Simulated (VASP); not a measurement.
# Rh (I4_1/amd) in VASP: relaxation of cell and atoms with PBE

Aim: the relaxation of cell and atoms of Rh with PBE.

Everything below comes from runs of VASP 6.6.1. Logs are shortened: lines on timing, memory, paths and dates and some standing lists are left out, and cuts for length are marked.

**1. The cell of the first run**

Symmetry: I4_1/amd, No. 141, tetragonal system. The conventional cell has a = 4.793 Å, b = 4.793 Å, c = 2.718 Å, α = 90.00°, β = 90.00°, γ = 90.00°. Within 3.3 Å of Rh (site symmetry -4m2) lie 10 Rh at 2.49 to 3.15 Å.

**2. Relaxation of cell and atoms, PBE**

INCAR

```
ALGO = Fast ; EDIFF = 1E-6
EDIFFG = -0.01 ; ENCUT = 600
GGA = PE ; IBRION = 2
ISIF = 3 ; ISMEAR = 0
LASPH = True ; LCHARG = False
LREAL = False ; LWAVE = False
NELM = 100 ; NSW = 100
PREC = Accurate ; SIGMA = 0.1
```

KPOINTS

```
k-points
0
Gamma
  24 24 24
```

POSCAR

```
Rh
1.0
   -2.3964995432      2.3964995432      1.3587835950
    2.3964995432     -2.3964995432      1.3587835950
    2.3964995432      2.3964995432     -1.3587835950
Rh
2
Direct
    0.0000000000      0.0000000000      0.0000000000
    0.7500000000      0.2500000000      0.5000000000
```

Potentials or basis: VASP PAW PBE potentials, release 64 (Rh_pv).

Command:

```
$ cat potpaw_PBE.64/Rh_pv/POTCAR > POTCAR
$ mpirun -np 1 vasp_std > vasp.out
```

OUTCAR:

```text
EDIFF = 1E-6
   EDIFFG = -0.01
   ENCUT = 600
   GGA = PE
   IBRION = 2
   ISIF = 3
   ISMEAR = 0
   LASPH = True
   LREAL = False
   NELM = 100
   NSW = 100
   PREC = Accurate

 ion  position               nearest neighbor table
   1  0.000  0.000  0.000-   2 2.49   2 2.49   2 2.49   2 2.49   2 3.15   2 3.15   2 3.15   2 3.15

   2  0.750  0.250  0.500-   1 2.49   1 2.49   1 2.49   1 2.49   1 3.15   1 3.15   1 3.15   1 3.15

  LATTYP: Found a body centered tetragonal cell.
 ALAT       =     4.7929990864
 C/A-ratio  =     0.5669867949

  Lattice vectors:

 A1 = (  -2.3964995432,   2.3964995432,   1.3587835950)
 A2 = (   2.3964995432,  -2.3964995432,   1.3587835950)
 A3 = (   2.3964995432,   2.3964995432,  -1.3587835950)

Analysis of symmetry for initial positions (statically):
=====================================================================
 Subroutine PRICEL returns:
 Original cell was already a primitive cell.

 Routine SETGRP: Setting up the symmetry group for a
 body centered tetragonal supercell.

 Subroutine GETGRP returns: Found 16 space group operations
 (whereof  8 operations were pure point group operations)
 out of a pool of 16 trial point group operations.

The static configuration has the point symmetry D_2d.
 The point group associated with its full space group is D_4h.

Analysis of symmetry for dynamics (positions and initial velocities):
=====================================================================
 Subroutine PRICEL returns:
 Original cell was already a primitive cell.

 Routine SETGRP: Setting up the symmetry group for a
 body centered tetragonal supercell.

 Subroutine GETGRP returns: Found 16 space group operations
 (whereof  8 operations were pure point group operations)
 out of a pool of 16 trial point group operations.

The dynamic configuration has the point symmetry D_2d.
 The point group associated with its full space group is D_4h.

 Subroutine INISYM returns: Found 16 space group operations
 (whereof  8 operations are pure point group operations),
 and found     1 'primitive' translations

----------------------------------------------------------------------------------------

                                     Primitive cell

  volume of cell :      31.2151

  direct lattice vectors                    reciprocal lattice vectors
    -2.396499543  2.396499543  1.358783595     0.000000000  0.208637636  0.367976182
     2.396499543 -2.396499543  1.358783595     0.208637636  0.000000000  0.367976182
     2.396499543  2.396499543 -1.358783595     0.208637636  0.208637636  0.000000000

  length of vectors
     3.651398770  3.651398770  3.651398770     0.423008433  0.423008433  0.295058175

  position of ions in fractional coordinates (direct lattice)
     0.000000000  0.000000000  0.000000000
     0.750000000  0.250000000  0.500000000

  ion indices of the primitive-cell ions
   primitive index   ion index
                 1           1
                 2           2

----------------------------------------------------------------------------------------

 KPOINTS: k-points

Automatic generation of k-mesh.
 Grid dimensions read from file:
 generate k-points for:   24   24   24

 Generating k-lattice:

  Cartesian coordinates                     Fractional coordinates (reciprocal lattice)
     0.000000000  0.008693235  0.015332341     0.041666667  0.000000000  0.000000000
     0.008693235  0.000000000  0.015332341     0.000000000  0.041666667  0.000000000
     0.008693235  0.008693235  0.000000000     0.000000000  0.000000000  0.041666667

  Length of vectors
     0.017625351  0.017625351  0.012294091

  Shift w.r.t. Gamma in fractional coordinates (k-lattice)
     0.000000000  0.000000000  0.000000000

 Subroutine IBZKPT returns following result:
 ===========================================

 Found   1063 irreducible k-points:

 Following reciprocal coordinates:
            Coordinates               Weight
  0.000000  0.000000  0.000000      1.000000
  0.041667  0.000000 -0.000000      8.000000
  0.083333  0.000000  0.000000      8.000000
  0.125000 -0.000000  0.000000      8.000000
  0.166667 -0.000000  0.000000      8.000000
  0.208333  0.000000  0.000000      8.000000
[... 16 lines left out ...]
  0.416667  0.041667  0.000000     16.000000
  0.458333  0.041667  0.000000     16.000000
 [... further k-points ...]
   k-points           NKPTS =   1063   k-points in BZ     NKDIM =   1063   number of bands    NBANDS=     19
   number of dos      NEDOS =    301   number of ions     NIONS =      2
   total plane-waves  NPLWV =  27000
   dimension x,y,z NGX =    30 NGY =   30 NGZ =   30
   dimension x,y,z NGXF=    60 NGYF=   60 NGZF=   60
   ions per type =               2
   NGX,Y,Z   is equivalent  to a cutoff of  13.66, 13.66, 13.66 a.u.
   NGXF,Y,Z  is equivalent  to a cutoff of  27.32, 27.32, 27.32 a.u.
 SYSTEM =  unknown system
   PREC   = accura    normal or accurate (medium, high low for compatibility)
   ISTART =      0    job   : 0-new  1-cont  2-samecut
   ICHARG =      2    charge: 1-file 2-atom 10-const
   ISPIN  =      1    spin polarized calculation?
   LNONCOLLINEAR =      F non collinear calculations
   LSORBIT =      F    spin-orbit coupling
   LASPH  =      T    aspherical Exc in radial PAW
   ENCUT  =  600.0 eV  44.10 Ry    6.64 a.u.   7.29  7.29  7.29*2*pi/ulx,y,z
   NELM   =    100;   NELMIN=  2; NELMDL= -5     # of ELM steps
   EDIFF  = 0.1E-05   stopping-criterion for ELM
   LREAL  =      F    real-space projection
   EDIFFG = -.1E-01   stopping-criterion for IOM
   NSW    =    100    number of steps for IOM
   IBRION =      2    ionic relax: 0-MD 1-quasi-New 2-CG
   NFREE  =      1    steps in history (QN), initial steepest desc. (CG)
   ISIF   =      3    stress and relaxation
   ISYM   =      2    0-nonsym 1-usesym 2-fastsym
   POTIM  = 0.5000    time-step for ionic-motion
   TEBEG  =    0.0;   TEEND  =   0.0 temperature during run
   PSTRESS=    0.0 pullay stress
   NELECT =      30.0000    total number of electrons
   NUPDOWN=      -1.0000    fix difference up-down
   EMIN   =  10.00;   EMAX   =-10.00  energy-range for DOS
   EFERMI =   0.00;   METHOD = LEGACY
   ISMEAR =     0;   SIGMA  =   0.10  broadening in eV -4-tet -1-fermi 0-gaus
   EFERMI_NEDOS =   21; number of points for ismear=-14 and -15
   IALGO  =     68    algorithm
   IMIX   =      4    mixing-type and parameters
     AMIX     =   0.40;   BMIX     =  1.00
     AMIX_MAG =   1.60;   BMIX_MAG =  1.00
  volume/ion in A,a.u.               =      15.61       105.33
  Fermi-wavevector in a.u.,A,eV,Ry     =   1.615574  3.052993 35.512296  2.610080
  Thomas-Fermi vector in A             =   2.710300
   LORBIT       =      0    0 simple, 1 ext, 2 COOP (PROOUT), +10 PAW based schemes
   GGA     = PE    functional components
   LHFCALC =     F    Hartree Fock is set to
   AEXX    =    0.0000 exact exchange contribution
   IVDW    =     0    specifies the selected vdW correction
   LEPSILON=     F    determine dielectric tensor
   LRPA    =     F    only Hartree local field effects (RPA)
 conjugate gradient relaxation of ions
 non-spin polarized calculation
 RMM-DIIS sequential band-by-band and
 Gauss-broadening in eV      SIGMA  =   0.10
  energy-cutoff  :      600.00
  volume of cell :       31.22
 maximum number of plane-waves:      1065
 NGX is ok and might be reduce to    30

--------------------------------------- Ionic step        1  -------------------------------------------

 number of electron      29.9999997 magnetization

 Free energy of the ion-electron system (eV)
  ---------------------------------------------------
  ext. energy  EPLUGINS =         0.00000000
  ---------------------------------------------------
  free energy    TOTEN  =       -13.43319296 eV

  energy without entropy =      -13.41722167  energy(sigma->0) =      -13.42520731

------------------------ aborting loop because EDIFF is reached ----------------------------------------

  FORCE on cell =-STRESS in cart. coord.  units (eV):
  Direction    XX          YY          ZZ          XY          YZ          ZX
  --------------------------------------------------------------------------------------
  -------------------------------------------------------------------------------------
  Total       -0.0726131     -0.0726131      0.1065209      0.0000000      0.0000000      0.0000000
  in kB       -3.7270106     -3.7270106      5.4673947      0.0000000      0.0000000      0.0000000
  external PRESSURE =      -0.6622089 kB  Pullay stress =       0.0000000 kB
[... 57 lines left out ...]
  energy  without entropy=      -13.4175947266  energy(sigma->0) =      -13.42549039

--------------------------------------- Ionic step        3  -------------------------------------------

 number of electron      29.9999995 magnetization

 Free energy of the ion-electron system (eV)
  ---------------------------------------------------
  ext. energy  EPLUGINS =         0.00000000
  ---------------------------------------------------
  free energy    TOTEN  =       -13.43340405 eV

  energy without entropy =      -13.41757257  energy(sigma->0) =      -13.42548831

 E-fermi :   9.8323     XC(G=0): -13.1328

 val. band max:        9.8320191031   @ k =  -0.4167   0.1250   0.0833
 cond. band min:       9.8323789510   @ k =   0.4583   0.2083   0.1667
 fundamental gap:      0.0003598478
 Fermi energy:         9.8323257278

 k-point     1 :       0.0000    0.0000    0.0000
  band No.  band energies     occupation
      1     -36.9218      2.00000
      2     -36.9218      2.00000
      3     -36.2937      2.00000
      4     -36.2785      2.00000
      5     -36.2389      2.00000
      6     -36.2389      2.00000
[... 11 lines left out ...]
     18      16.6840      0.00000
     19      16.6840      0.00000
[... 489 lines left out ...]
      3     -36.6920      2.00000
      4     -36.4916      2.00000
      5     -36.4109      2.00000
      6     -36.2084      2.00000
[... 11 lines left out ...]
     18      15.8189      0.00000
     19      17.8524      0.00000

 [... further k-points ...]

------------------------ aborting loop because EDIFF is reached ----------------------------------------

  FORCE on cell =-STRESS in cart. coord.  units (eV):
  Direction    XX          YY          ZZ          XY          YZ          ZX
  --------------------------------------------------------------------------------------
  -------------------------------------------------------------------------------------
  Total        0.0096883      0.0096883     -0.0054727      0.0000000     -0.0000000      0.0000000
  in kB        0.4976357      0.4976357     -0.2811034      0.0000000     -0.0000000      0.0000000
  external PRESSURE =       0.2380560 kB  Pullay stress =       0.0000000 kB
[... 17 lines left out ...]
  FREE ENERGIE OF THE ION-ELECTRON SYSTEM (eV)
  ---------------------------------------------------
  free  energy   TOTEN  =       -13.4334040511 eV

  energy  without entropy=      -13.4175725696  energy(sigma->0) =      -13.42548831

 reached required accuracy - stopping structural energy minimisation
```

Run time: 11 min. Hardware: 1 thread of AMD EPYC 9R45 (Zen 5), shared host; peak memory 0.66 GiB.

What came out:

```yaml
Free_energy: -13.4334 eV
Relaxed_volume: 15.60 Å³/atom
Relaxed_cell: a = 3.648 Å, b = 3.648 Å, c = 3.648 Å, α = 98.01°, β = 98.01°, γ = 136.17°
Space_group_after_relaxing_to_0.1_Å: I4_1/amd (No. 141)
Energy_gained_by_relaxing: 0.1 meV/atom
Ionic_steps: 3
Pressure_after_relaxing: 0.0 GPa
Band_gap_on_the_k_mesh: zero (bands 15 and 16 overlap by 2.01 eV)
```

Stress tensor (GPa, compression positive):
```
 0.05  0.00  0.00
 0.00  0.05  0.00
 0.00  0.00 -0.03
```

Step by step:
```
step  energy change (eV)  largest force (eV/Å)  pressure (GPa)  volume (Å³)
   1              0.0000                0.0000           -0.07        31.22
   2             -0.0002                0.0000            0.13        31.19
   3             -0.0002                0.0000            0.02        31.19
```

Final structure:
```xyz
2
Lattice="-2.3932 2.3932 1.3615 2.3932 -2.3932 1.3615 2.3932 2.3932 -1.3615" Properties=species:S:1:pos:R:3 pbc="T T T"
Rh    0.0000    0.0000    0.0000
Rh    0.0000    2.3932    0.6808
```

Levels at points of the mesh, in eV from the Fermi level:
```csv
k point,band 12,band 13,band 14,band 15,band 16,band 17,band 18,band 19
"(0.00, 0.00, 0.00)",-1.03,-1.03,-0.95,-0.95,0.92,1.90,6.85,6.85
"(0.50, 0.00, 0.00)",-1.78,-0.79,-0.58,0.42,0.54,2.60,5.97,8.05
"(0.50, 0.50, 0.00)",-3.02,-1.12,-1.12,-0.02,-0.02,0.53,0.53,13.21
"(0.50, 0.50, 0.50)",-1.30,-0.75,-0.75,-0.64,-0.64,0.37,0.37,6.97
```
